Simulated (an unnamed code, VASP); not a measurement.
This is a calculation of Tl for VASP 6.6.1.

File INCAR:

```
PREC = Accurate ; ENCUT = 520
EDIFF = 1E-6 ; ISMEAR = -1
SIGMA = 0.05 ; LREAL = F
LASPH = T ; NELM = 60
ALGO = Fast ; ISIF = 2
LWAVE = F ; LCHARG = T
GGA = PE ; LELF = T
LVHAR = T ; NBANDS = 26
```

KPOINTS

```
regular mesh
0
Gamma
  9 9 9
```

File POSCAR:

```
Tl
1.0
    1.7446936465      1.0072993465      8.0721978143
   -1.7446936465      1.0072993465      8.0721978143
    0.0000000000     -2.0145986929      8.0721978143
Tl
3
Direct
    0.7790593400      0.7790593400      0.7790593400
    0.2209406600      0.2209406600      0.2209406600
    0.0000000000      0.0000000000      0.0000000000
```

Potentials or basis: VASP PAW PBE potentials, release 64 (Tl_d).

The run is started by

```console
$ cat potpaw_PBE.64/Tl_d/POTCAR > POTCAR
$ mpirun -np 1 vasp_std > vasp.out
```

**Question.** Set up the same calculation for the unnamed code. Potentials there: unnamed-code PAW.

**Answer.** As run (the cutoff follows the program's own potentials):

input.yaml

```yaml
crystal:
  lattice:
    - [1.7446936465, 1.0072993465, 8.0721978143]
    - [-1.7446936465, 1.0072993465, 8.0721978143]
    - [0.0, -2.0145986929, 8.0721978143]
  atoms:
    - { symbol: Tl, position: [0.77905934, 0.77905934, 0.77905934] }
    - { symbol: Tl, position: [0.22094066, 0.22094066, 0.22094066] }
    - { symbol: Tl, position: [0.0, 0.0, 0.0] }
hamiltonian:
  xc: pbe
  pseudopotentials: { kind: paw }
kpoints:
  mp_grid: { grid: [9, 9, 9] }
scf:
  occupations: { method: fermi_dirac, width: 0.05 }
output:
  forces: true
  stress: true
  eigenvalues: true
```

Potentials or basis: unnamed-code PAW.

Command:

```console
$ dft run input.yaml --threads 2 --pin off --max-ram 5120MiB --backend cpu --events-out ev --progress --plain --runs-dir out
```

Both were run:

|  | VASP | unnamed code | unnamed code less VASP |
| --- | --- | --- | --- |
| gap on the k mesh at the Fermi level (eV) | none | none | - |
| pressure (GPa) | 3.5 | 3.6 | +0.07 |
| traceless stress, the component that is largest in VASP (GPa) | 0.55 | 0.55 | +0.001 |
| rms of the force components (eV/Å) | 0.026 | 0.026 | -0.0002 |

Atom by atom the forces differ by 0.000 eV/Å (rms over components). A gap of «none» marks a metal or a gap that the smearing closes.

Neither program's run includes spin-orbit coupling.

Run times:

|  | VASP | unnamed code |
| --- | --- | --- |
| wall time | not given | 1.9 s |
| run on | 1 core | 2 threads |
| processor | virtual AMD Turin | Intel Xeon Platinum 8581C (Emerald Rapids) |
| launch command | `mpirun -np 1 vasp_std > vasp.out` | `dft run input.yaml --threads 2 --pin off --max-ram 5120MiB --backend cpu --events-out ev --progress --plain --runs-dir out` |

Each run was timed once on a shared host, so it is rough. A time includes anything else that the run computed. The unnamed code was a development build. These times show the scale of the cost.
